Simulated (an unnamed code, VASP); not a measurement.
## Hg: VASP beside the unnamed code

```xyz
1
Lattice="1.7463 1.0082 2.1479 -1.7463 1.0082 2.1479 0.0000 -2.0165 2.1479" Properties=species:S:1:pos:R:3 pbc="T T T"
Hg   -1.7463    1.0082    2.1479
```

Alike in both runs: task single point; functional LDA; k mesh 11 × 11 × 11; occupations fermi-dirac, width 0.1 eV; no spin polarisation.

|  | VASP | unnamed code |
| --- | --- | --- |
| version | VASP 6.6.1 | unnamed code |
| potentials or method | VASP PAW LDA potentials, release 64 (Hg_sv_GW), cutoff 500 eV | plane waves (420 eV) with PAW, scalar-relativistic |
| valence electrons in the cell | 20 | 20 |

The unnamed code gave:

| Property | Result |
| --- | --- |
| pressure (GPa) | 0.0 |
| traceless stress, the component that is largest in VASP (GPa) | -0.03 |

Problem. Which values does VASP return?

Solution. Pressure (GPa): -1.1; traceless stress, the component that is largest in VASP (GPa): 0.11.

LDA's correlation is that of Perdew and Zunger in VASP and of Perdew and Wang (1992) in the unnamed code.

Spin-orbit coupling is off throughout.

Time and hardware:

|  | VASP | unnamed code |
| --- | --- | --- |
| wall time | not given | 0.96 s |
| run on | 1 core | 2 threads |
| processor | Intel Xeon Platinum 8375C (Ice Lake) | Arm Neoverse V2 |
| launch command | `mpirun -np 1 vasp_std > vasp.out` | `dft run input.yaml --threads 2 --pin off --max-ram 5120MiB --backend cpu --events-out ev --progress --plain --runs-dir out` |

Each run was timed once on a host shared with other jobs, which can slow it. A time includes anything else that the run computed. The unnamed code was a development build.
